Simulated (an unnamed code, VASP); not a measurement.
Two plane-wave programs on MnSb

```
Sb Mn
1.0
     4.09391    0.00000    0.00000
    -2.04696    3.54543    0.00000
     0.00000    0.00000    5.70188
Sb Mn
2 2
Direct
  0.66667 0.33333 0.75000
  0.33333 0.66667 0.25000
  0.00000 0.00000 0.50000
  0.00000 0.00000 0.00000
```

Alike in both runs: task single point; functional LDA; k mesh 7 × 7 × 5; occupations fermi-dirac, width 0.05 eV; collinear spin.

```csv
,VASP,unnamed code
version,VASP 6.6.1,unnamed code
potentials or method,"VASP PAW LDA potentials, release 64 (Sb_d_GW, Mn_sv)",unnamed-code PAW
plane-wave cutoff (eV),680,420
valence electrons in the cell,60,60
```

```tsv
	VASP	unnamed code	unnamed code less VASP
gap on the k mesh at the Fermi level (eV)	none	none	-
pressure (GPa)	-10.2	-9.1	+1.02
traceless stress, the component that is largest in VASP (GPa)	-0.87	-0.86	+0.008
net moment per atom (μB)	1.53	1.57	+0.041
size of the moment on the site where the two differ most (μB)	2.91	3.17	+0.253
```

LDA's correlation is that of Perdew and Zunger in VASP and of Perdew and Wang (1992) in the unnamed code. Site moments also hang on the region over which each program counts them. A gap of «none» marks a metal or a gap that the smearing closes.

Neither program's run includes spin-orbit coupling.

Time and hardware:

|  | VASP | unnamed code |
| --- | --- | --- |
| wall time | not given | 7.2 s |
| run on | 1 core | 2 threads |
| processor | Intel Xeon Platinum 8488C (Sapphire Rapids) | Arm Neoverse V2 |
| launch command | `mpirun -np 1 vasp_std > vasp.out` | `dft run input.yaml --threads 2 --pin off --max-ram 5120MiB --backend cpu --events-out ev --progress --plain --runs-dir out` |

Each time is that of a single run on a shared host, so it is rough. A time includes anything else that the run computed. The unnamed code was a development build. These times show the scale of the cost.
